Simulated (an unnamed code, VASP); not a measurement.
Lu3F2: VASP beside the unnamed code

The input INCAR:

```
ALGO     = Normal         # electronic algorithm
EDIFF    = 1E-6           # SCF threshold, eV
EDIFFG   = -0.01          # ionic threshold
ENCUT    = 600            # plane-wave cutoff, eV
GGA      = PE             # functional
IBRION   = 2              # ionic algorithm
ISIF     = 3              # what is computed and relaxed
ISMEAR   = 0              # smearing method
LASPH    = True           # aspherical terms in the spheres
LCHARG   = False          # write CHGCAR
LREAL    = False          # projectors in reciprocal space
LWAVE    = False          # write WAVECAR
NELM     = 100            # most SCF steps
NSW      = 100            # ionic steps
PREC     = Accurate       # precision mode
SIGMA    = 0.1            # smearing width, eV
```

File KPOINTS:

```
k-points
0
Gamma
  6 6 8
```

The input POSCAR:

```
Lu3F2
1.0
    5.8518581283      0.0000000000      0.0000000000
   -2.9259290642      5.0678577985      0.0000000000
    0.0000000000      0.0000000000      4.5970227219
Lu F
3 2
Direct
    0.5000000000      0.0000000000      0.5000000000
    0.0000000000      0.5000000000      0.5000000000
    0.5000000000      0.5000000000      0.5000000000
    0.0000000000      0.0000000000      0.7433989328
    0.0000000000      0.0000000000      0.2566010672
```

Input for the unnamed code:

```yaml
crystal:
  lattice:
    - [5.8518581283, 0.0, 0.0]
    - [-2.9259290642, 5.0678577985, 0.0]
    - [0.0, 0.0, 4.5970227219]
  atoms:
    - { symbol: Lu, position: [0.5, 0.0, 0.5] }
    - { symbol: Lu, position: [0.0, 0.5, 0.5] }
    - { symbol: Lu, position: [0.5, 0.5, 0.5] }
    - { symbol: F, position: [0.0, 0.0, 0.7433989328] }
    - { symbol: F, position: [0.0, 0.0, 0.2566010672] }
basis:
  ecutwfc: 420
kpoints:
  mp_grid: { grid: [6, 6, 8] }
hamiltonian:
  xc: pbe
scf:
  occupations: { method: gaussian, width: 0.1 }
output:
  forces: true
  stress: true
  eigenvalues: true
relax:
  adjacent_minimum: "off"
  f_tol: 0.01
  max_steps: 80
  cell: { stress_tol: 0.05 }
```

Alike in both runs: task relaxation of cell and atoms; functional PBE; k mesh 6 × 6 × 8; occupations gaussian, width 0.1 eV; no spin polarisation.

```csv
,VASP,unnamed code
version,VASP 6.6.1,unnamed code
potentials or method,"VASP PAW PBE potentials, release 64 (Lu, F)","scalar-relativistic, plane waves, PAW"
plane-wave cutoff (eV),600,420
valence electrons in the cell,89,89
```

VASP gave:

| Property | Result |
| --- | --- |
| gap on the k mesh at the Fermi level, each at its own relaxed structure (eV) | none |
| relaxed volume (Å³/atom) | 27.76 |
| relaxed length of the cell vector where the two differ most in proportion (Å) | 4.664 |

Problem. What did the unnamed code give for the same quantities?

Solution. gap on the k mesh at the Fermi level, each at its own relaxed structure (eV): none; relaxed volume (Å³/atom): 27.82; relaxed length of the cell vector where the two differ most in proportion (Å): 4.682.

A gap of «none» marks a metal or a gap that the smearing closes.

Neither program's run includes spin-orbit coupling.

Run times:

|  | VASP | unnamed code |
| --- | --- | --- |
| wall time | not given | 5.4 min |
| run on | 1 core | 1 thread |
| processor | Intel Xeon 6975P-C (Granite Rapids) | Intel Xeon at 2.5 GHz (Skylake/Cascade Lake) |
| launch command | `mpirun -np 1 vasp_std > vasp.out` | `dft run input.yaml --threads 1 --pin off --max-ram 2560MiB --backend cpu --events-out ev --progress --plain --runs-dir out` |

Each time is that of a single run on a host shared with other jobs, which can slow it. The unnamed code's time covers its whole relaxation, of 8 steps. The unnamed code was a development build.
